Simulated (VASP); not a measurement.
A run of VASP 6.6.1:

The input INCAR:

```
SYSTEM = Sn16HSe16
PREC = Accurate ; ENCUT = 400
EDIFF = 1E-6 ; ISMEAR = -1
SIGMA = 0.01 ; LREAL = Auto
LASPH = .True. ; NELM = 120
ALGO = Normal ; ISIF = 2
LWAVE = .False. ; LCHARG = .True.
GGA = PE ; LELF = .True.
LVHAR = .True. ; NBANDS = 182
NELECT = 322.0 ; GGA_COMPAT = .False.
```

File KPOINTS:

```
regular mesh
0
Gamma
  1 1 1
  0 0 0
```

The input POSCAR:

```
Sn16HSe16
1.0
   11.8119576400      0.0000000000      0.0000000000
    0.0000000000      8.4159687000      0.0000000000
    0.0000000000      0.0000000000      9.1172328900
Sn Se H
16 16 1
Direct
    0.5985247825      0.3854361044      0.1676564181
    0.8644947574      0.1216498750      0.5083131469
    0.4536757532      0.1222220915      0.3684481859
    0.1041988905      0.3233378469      0.0601592392
    0.6356073219      0.3969430925      0.7389028080
    0.8567857764      0.1222319991      1.0295867976
    0.3800792871      0.1235349889      0.7939266015
    0.1374034114      0.3460397332      0.4631472338
    0.5981518339      0.8593221994      0.1665135687
    0.9046511929      0.6223532705      0.3846714160
    0.3718949300      0.6223171630      0.2386770858
    0.1043762145      0.9234458571      0.0562570542
    0.6350432446      0.8477891110      0.7380998628
    0.9417277795      0.6221608307      0.8724317394
    0.3377630244      0.6225070519      0.7336494020
    0.1379502383      0.8984924833      0.4617273569
    0.2267753001      0.1214430477      0.2319709445
    0.6390951093      0.1225010718      0.5642769982
    0.3066085495      0.3907247127     -0.0570152086
    0.8026055830      0.3444860418      0.2852321038
    0.1702928514      0.1221397679      0.6775096750
    0.6255103166      0.1227905813      0.9812928393
    0.3644797270      0.4043476752      0.4741470176
    0.8579594401      0.3316956638      0.7811748773
    0.1489929650      0.6242176523      0.2076792567
    0.7046490399      0.6221419905      0.5370395301
    0.3073648238      0.8551963577     -0.0582281157
    0.8021310887      0.8997360362      0.2848196144
    0.1151994128      0.6224254986      0.6487999550
    0.7147200892      0.6220296020      1.0118016783
    0.3651468437      0.8399743562      0.4747544199
    0.8572969305      0.9124706036      0.7813596346
    0.1205791910      0.1242546000     -0.0608571503
```

Potentials or basis: VASP PAW PBE potentials, release 64 (Sn_d, Se, H).

Launch:

```bash
$ cat potpaw_PBE.64/Sn_d/POTCAR potpaw_PBE.64/Se/POTCAR potpaw_PBE.64/H/POTCAR > POTCAR
$ mpirun -np 1 vasp_gam > vasp.out
```

Hardware: 1 thread of Intel Xeon 8481C, with other jobs on the host.

Estimate the wall time of this run.

It took 4.8 min on 1 thread of Intel Xeon 8481C, with other jobs on the host, peak memory 0.58 GiB. Counts: scf iterations 16, k points 1.
